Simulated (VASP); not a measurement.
# MgBeS3 (R-3c) in VASP: single point with PBE

Aim: the single point of MgBeS3 with PBE.

Program: VASP 6.6.1. These are calculated values, not measurements. Logs are shortened: lines on timing, memory, paths and dates and some standing lists are left out, and cuts for length are marked.

## 1. The cell of the first run

Symmetry: R-3c, No. 167, trigonal system. Conventional cell: a = 6.500 Å, b = 6.500 Å, c = 15.216 Å, α = 90.00°, β = 90.00°, γ = 120.00°. Within 3.4 Å of Mg (site symmetry -3) lie 6 S at 2.59 Å. Within 2.7 Å of Be (site symmetry 32) lie 3 S at 2.00 Å. Within 2.7 Å of S (site symmetry 2) lie 1 Be at 2.00 Å and 2 Mg at 2.59 Å.

## 2. Single point, PBE

Input file INCAR:

```
ALGO = Normal
EDIFF = 1E-6
ENCUT = 600
GGA = PE
GGA_COMPAT = F
ISIF = 2
ISMEAR = 0
LASPH = T
LCHARG = T
LELF = T
LREAL = F
LVHAR = T
LWAVE = F
NBANDS = 33
NELM = 120
PREC = Accurate
SIGMA = 0.2
```

Input file KPOINTS:

```
k-points
0
Gamma
  3 3 3
```

Input file POSCAR:

```
MgBeS3
1.0
    3.2500149894      1.8763970276      5.0719964192
   -3.2500149894      1.8763970276      5.0719964192
    0.0000000000     -3.7527940594      5.0719964176
Mg Be S
2 2 6
Direct
    0.5000000000      0.5000000000      0.5000000000
    0.0000000000      0.0000000000      0.0000000000
    0.2500000000      0.2500000000      0.2500000000
    0.7500000000      0.7500000000      0.7500000000
    0.2500000000      0.9422169182      0.5577830818
    0.5577830818      0.2500000000      0.9422169182
    0.9422169182      0.5577830818      0.2500000000
    0.4422169182      0.7500000000      0.0577830818
    0.7500000000      0.0577830818      0.4422169182
    0.0577830818      0.4422169182      0.7500000000
```

Potentials or basis: VASP PAW PBE potentials, release 64 (Mg, Be, S).

Command:

```bash
$ cat potpaw_PBE.64/Mg/POTCAR potpaw_PBE.64/Be/POTCAR potpaw_PBE.64/S/POTCAR > POTCAR
$ mpirun -np 1 vasp_std > vasp.out
```

OUTCAR:

```text
EDIFF = 1E-6
   ENCUT = 600
   GGA = PE
   ISIF = 2
   ISMEAR = 0
   LASPH = T
   LREAL = F
   NELM = 120
   PREC = Accurate

 ion  position               nearest neighbor table
   1  0.500  0.500  0.500-   6 2.59   8 2.59   5 2.59   9 2.59   7 2.59  10 2.59
   2  0.000  0.000  0.000-   5 2.59   9 2.59   8 2.59   6 2.59   7 2.59  10 2.59
   3  0.250  0.250  0.250-   5 2.00   6 2.00   7 2.00
   4  0.750  0.750  0.750-   8 2.00   9 2.00  10 2.00
   5  0.250  0.942  0.558-   3 2.00   2 2.59   1 2.59
   6  0.558  0.250  0.942-   3 2.00   1 2.59   2 2.59
   7  0.942  0.558  0.250-   3 2.00   2 2.59   1 2.59
   8  0.442  0.750  0.058-   4 2.00   1 2.59   2 2.59
   9  0.750  0.058  0.442-   4 2.00   2 2.59   1 2.59
  10  0.058  0.442  0.750-   4 2.00   2 2.59   1 2.59

  LATTYP: Found a trigonal (rhomboedric) cell.
 ALAT       =     6.3094065421
 COS(alpha) =     0.4693310222

  Lattice vectors:

 A1 = (   3.2500149894,   1.8763970276,   5.0719964192)
 A2 = (  -3.2500149894,   1.8763970276,   5.0719964192)
 A3 = (   0.0000000000,  -3.7527940594,   5.0719964176)

Analysis of symmetry for initial positions (statically):
=====================================================================
 Subroutine PRICEL returns:
 Original cell was already a primitive cell.

 Routine SETGRP: Setting up the symmetry group for a
 trigonal (rhombohedral) supercell.

 Subroutine GETGRP returns: Found 12 space group operations
 (whereof  6 operations were pure point group operations)
 out of a pool of 12 trial point group operations.

The static configuration has the point symmetry S_6 .
 The point group associated with its full space group is D_3d.

Analysis of symmetry for dynamics (positions and initial velocities):
=====================================================================
 Subroutine PRICEL returns:
 Original cell was already a primitive cell.

 Routine SETGRP: Setting up the symmetry group for a
 trigonal (rhombohedral) supercell.

 Subroutine GETGRP returns: Found 12 space group operations
 (whereof  6 operations were pure point group operations)
 out of a pool of 12 trial point group operations.

The dynamic configuration has the point symmetry S_6 .
 The point group associated with its full space group is D_3d.

 Subroutine INISYM returns: Found 12 space group operations
 (whereof  6 operations are pure point group operations),
 and found     1 'primitive' translations

----------------------------------------------------------------------------------------

                                     Primitive cell

  volume of cell :     185.5839

  direct lattice vectors                    reciprocal lattice vectors
     3.250014989  1.876397028  5.071996419     0.153845444  0.088822709  0.065720341
    -3.250014989  1.876397028  5.071996419    -0.153845444  0.088822709  0.065720341
     0.000000000 -3.752794059  5.071996418     0.000000000 -0.177645417  0.065720341

  length of vectors
     6.309406542  6.309406542  6.309406542     0.189412401  0.189412401  0.189412401

  position of ions in fractional coordinates (direct lattice)
     0.500000000  0.500000000  0.500000000
     0.000000000  0.000000000  0.000000000
     0.250000000  0.250000000  0.250000000
     0.750000000  0.750000000  0.750000000
     0.250000000  0.942216918  0.557783082
     0.557783082  0.250000000  0.942216918
     0.942216918  0.557783082  0.250000000
     0.442216918  0.750000000  0.057783082
     0.750000000  0.057783082  0.442216918
     0.057783082  0.442216918  0.750000000

  ion indices of the primitive-cell ions
   primitive index   ion index
                 1           1
                 2           2
                 3           3
                 4           4
                 5           5
                 6           6
                 7           7
                 8           8
                 9           9
                10          10

----------------------------------------------------------------------------------------

 KPOINTS: k-points

Automatic generation of k-mesh.
 Grid dimensions read from file:
 generate k-points for:    3    3    3

 Generating k-lattice:

  Cartesian coordinates                     Fractional coordinates (reciprocal lattice)
     0.051281815  0.029607570  0.021906780     0.333333333  0.000000000  0.000000000
    -0.051281815  0.029607570  0.021906780     0.000000000  0.333333333  0.000000000
     0.000000000 -0.059215139  0.021906780    -0.000000000 -0.000000000  0.333333333

  Length of vectors
     0.063137467  0.063137467  0.063137467

  Shift w.r.t. Gamma in fractional coordinates (k-lattice)
     0.000000000  0.000000000  0.000000000

 Subroutine IBZKPT returns following result:
 ===========================================

 Found      6 irreducible k-points:

 Following reciprocal coordinates:
            Coordinates               Weight
  0.000000  0.000000  0.000000      1.000000
  0.333333 -0.000000  0.000000      6.000000
  0.333333  0.333333  0.000000      6.000000
 -0.333333  0.333333  0.000000      6.000000
  0.333333  0.333333  0.333333      2.000000
 -0.333333  0.333333  0.333333      6.000000
   k-points           NKPTS =      6   k-points in BZ     NKDIM =      6   number of bands    NBANDS=     33
   number of dos      NEDOS =    301   number of ions     NIONS =     10
   total plane-waves  NPLWV = 125000
   dimension x,y,z NGX =    50 NGY =   50 NGZ =   50
   dimension x,y,z NGXF=   100 NGYF=  100 NGZF=  100
   ions per type =               2   2   6
   NGX,Y,Z   is equivalent  to a cutoff of  13.17, 13.17, 13.17 a.u.
   NGXF,Y,Z  is equivalent  to a cutoff of  26.35, 26.35, 26.35 a.u.
 SYSTEM =  unknown system
   PREC   = accura    normal or accurate (medium, high low for compatibility)
   ISTART =      0    job   : 0-new  1-cont  2-samecut
   ICHARG =      2    charge: 1-file 2-atom 10-const
   ISPIN  =      1    spin polarized calculation?
   LNONCOLLINEAR =      F non collinear calculations
   LSORBIT =      F    spin-orbit coupling
   LASPH  =      T    aspherical Exc in radial PAW
   ENCUT  =  600.0 eV  44.10 Ry    6.64 a.u.  12.60 12.60 12.60*2*pi/ulx,y,z
   NELM   =    120;   NELMIN=  2; NELMDL= -5     # of ELM steps
   EDIFF  = 0.1E-05   stopping-criterion for ELM
   LREAL  =      F    real-space projection
   EDIFFG = 0.1E-04   stopping-criterion for IOM
   NSW    =      0    number of steps for IOM
   IBRION =     -1    ionic relax: 0-MD 1-quasi-New 2-CG
   NFREE  =      0    steps in history (QN), initial steepest desc. (CG)
   ISIF   =      2    stress and relaxation
   ISYM   =      2    0-nonsym 1-usesym 2-fastsym
   POTIM  = 0.5000    time-step for ionic-motion
   TEBEG  =    0.0;   TEEND  =   0.0 temperature during run
   PSTRESS=    0.0 pullay stress
   NELECT =      44.0000    total number of electrons
   NUPDOWN=      -1.0000    fix difference up-down
   EMIN   =  10.00;   EMAX   =-10.00  energy-range for DOS
   EFERMI =   0.00;   METHOD = LEGACY
   ISMEAR =     0;   SIGMA  =   0.20  broadening in eV -4-tet -1-fermi 0-gaus
   EFERMI_NEDOS =   21; number of points for ismear=-14 and -15
   IALGO  =     38    algorithm
   IMIX   =      4    mixing-type and parameters
     AMIX     =   0.40;   BMIX     =  1.00
     AMIX_MAG =   1.60;   BMIX_MAG =  1.00
  volume/ion in A,a.u.               =      18.56       125.24
  Fermi-wavevector in a.u.,A,eV,Ry     =   1.013240  1.914746 13.968491  1.026655
  Thomas-Fermi vector in A             =   2.146397
   LORBIT       =      0    0 simple, 1 ext, 2 COOP (PROOUT), +10 PAW based schemes
   GGA     = PE    functional components
   LHFCALC =     F    Hartree Fock is set to
   AEXX    =    0.0000 exact exchange contribution
   IVDW    =     0    specifies the selected vdW correction
   LEPSILON=     F    determine dielectric tensor
   LRPA    =     F    only Hartree local field effects (RPA)
 non-spin polarized calculation
 Gauss-broadening in eV      SIGMA  =   0.20
  energy-cutoff  :      600.00
  volume of cell :      185.58
 maximum number of plane-waves:      6207
 NGX is ok and might be reduce to    50

 number of electron      43.9999996 magnetization

 Free energy of the ion-electron system (eV)
  ---------------------------------------------------
  ext. energy  EPLUGINS =         0.00000000
  ---------------------------------------------------
  free energy    TOTEN  =       -40.36311539 eV

  energy without entropy =      -40.19076230  energy(sigma->0) =      -40.27693885

 E-fermi :   2.9762     XC(G=0):  -9.3016

 val. band max:        2.9593355461   @ k =  -0.3333   0.3333   0.0000
 cond. band min:       3.0076284967   @ k =  -0.3333   0.3333   0.0000
 fundamental gap:      0.0482929505
 Fermi energy:         2.9762134573

 k-point     1 :       0.0000    0.0000    0.0000
  band No.  band energies     occupation
      1     -10.0215      2.00000
      2      -8.4705      2.00000
      3      -8.4705      2.00000
      4      -8.2626      2.00000
      5      -8.2626      2.00000
      6      -8.0982      2.00000
[... 25 lines left out ...]
     32      10.5067      0.00000
     33      10.5067      0.00000

 k-point     2 :       0.3333   -0.0000    0.0000
  band No.  band energies     occupation
      1      -9.7062      2.00000
      2      -8.9619      2.00000
      3      -8.4897      2.00000
      4      -8.3680      2.00000
      5      -8.1623      2.00000
      6      -8.0829      2.00000
[... 25 lines left out ...]
     32       9.9333      0.00000
     33      10.4782      0.00000

 k-point     3 :       0.3333    0.3333    0.0000
  band No.  band energies     occupation
      1      -9.5911      2.00000
      2      -8.7320      2.00000
      3      -8.6212      2.00000
      4      -8.5649      2.00000
      5      -8.2597      2.00000
      6      -8.1314      2.00000
[... 25 lines left out ...]
     32      10.2706      0.00000
     33      10.3636      0.00000

 k-point     4 :      -0.3333    0.3333    0.0000
  band No.  band energies     occupation
      1      -9.2743      2.00000
      2      -9.0925      2.00000
      3      -8.8648      2.00000
      4      -8.4151      2.00000
      5      -8.2807      2.00000
      6      -8.0103      2.00000
[... 25 lines left out ...]
     32      10.6573      0.00000
     33      11.1816      0.00000

 k-point     5 :       0.3333    0.3333    0.3333
  band No.  band energies     occupation
      1      -9.6424      2.00000
      2      -8.7121      2.00000
      3      -8.4393      2.00000
      4      -8.4393      2.00000
      5      -8.3312      2.00000
      6      -8.3312      2.00000
[... 25 lines left out ...]
     32       9.8560      0.00000
     33      10.3524      0.00000

 k-point     6 :      -0.3333    0.3333    0.3333
  band No.  band energies     occupation
      1      -9.1571      2.00000
      2      -9.0753      2.00000
      3      -8.7891      2.00000
      4      -8.6641      2.00000
      5      -8.2296      2.00000
      6      -8.0800      2.00000
[... 25 lines left out ...]
     32       9.9887      0.00000
     33      10.3514      0.00000

------------------------ aborting loop because EDIFF is reached ----------------------------------------

  FORCE on cell =-STRESS in cart. coord.  units (eV):
  Direction    XX          YY          ZZ          XY          YZ          ZX
  --------------------------------------------------------------------------------------
  -------------------------------------------------------------------------------------
  Total       -0.2424385     -0.2424385     -0.2830850     -0.0000000      0.0000000     -0.0000000
  in kB       -2.0930125     -2.0930125     -2.4439212     -0.0000000      0.0000000     -0.0000000
  external PRESSURE =      -2.2099820 kB  Pullay stress =       0.0000000 kB

 VOLUME and BASIS-vectors are now :
 -----------------------------------------------------------------------------
  energy-cutoff  :      600.00
  volume of cell :      185.58
      direct lattice vectors                 reciprocal lattice vectors
     3.250014989  1.876397028  5.071996419     0.153845444  0.088822709  0.065720341
    -3.250014989  1.876397028  5.071996419    -0.153845444  0.088822709  0.065720341
     0.000000000 -3.752794059  5.071996418     0.000000000 -0.177645417  0.065720341

 POSITION                                       TOTAL-FORCE (eV/Angst)
 -----------------------------------------------------------------------------------
      0.00000     -0.00000      7.60799        -0.000000      0.000000     -0.000000
      0.00000      0.00000      0.00000        -0.000000      0.000000     -0.000000
      0.00000     -0.00000      3.80400        -0.000000      0.000000     -0.000000
      0.00000     -0.00000     11.41199        -0.000000      0.000000     -0.000000
     -2.24972      0.14383      8.87599         0.023077     -0.039971     -0.000000
      1.00030     -2.02022      8.87599         0.023077      0.039971      0.000000
      1.24942      1.87640      8.87599        -0.046154      0.000000      0.000000
     -1.00030      2.02022      6.34000        -0.023077     -0.039971     -0.000000
      2.24972     -0.14383      6.34000        -0.023077      0.039971      0.000000
     -1.24942     -1.87640      6.34000         0.046154      0.000000      0.000000
 -----------------------------------------------------------------------------------
    total drift:                               -0.000000     -0.000000      0.000000

  FREE ENERGIE OF THE ION-ELECTRON SYSTEM (eV)
  ---------------------------------------------------
  free  energy   TOTEN  =       -40.3631153927 eV

  energy  without entropy=      -40.1907623033  energy(sigma->0) =      -40.27693885
```

Wall time 54 s (1 thread of Intel Xeon 8481C, shared host); peak memory 0.36 GiB.

What came out:

```
Free energy            : -40.3631 eV
Pressure               : -0.2 GPa
Largest force          : 0.046 eV/Å
Band gap on the k mesh : zero (bands 22 and 23 overlap by 0.72 eV)
```

Forces in eV/Å, atoms in the order of the input:
```
Mg   0.000  0.000  0.000
Mg   0.000  0.000  0.000
Be   0.000  0.000  0.000
Be   0.000  0.000  0.000
S    0.023 -0.040  0.000
S    0.023  0.040  0.000
S   -0.046  0.000  0.000
S   -0.023 -0.040  0.000
S   -0.023  0.040  0.000
S    0.046  0.000  0.000
```

Levels at points of the mesh, in eV from the Fermi level:
```tsv
k point	band 20	band 21	band 22	band 23	band 24	band 25
(0.00, 0.00, 0.00)	-0.42	-0.42	0.68	0.68	1.16	4.45
```

Caveat: the k points lie up to 0.40 Å⁻¹ apart, too coarse for converged energies and pressures of a metal; semilocal functionals underestimate gaps, and a narrow one can read as zero.

The gap in the log of VASP goes by the Fermi energy; the results here count the filled bands.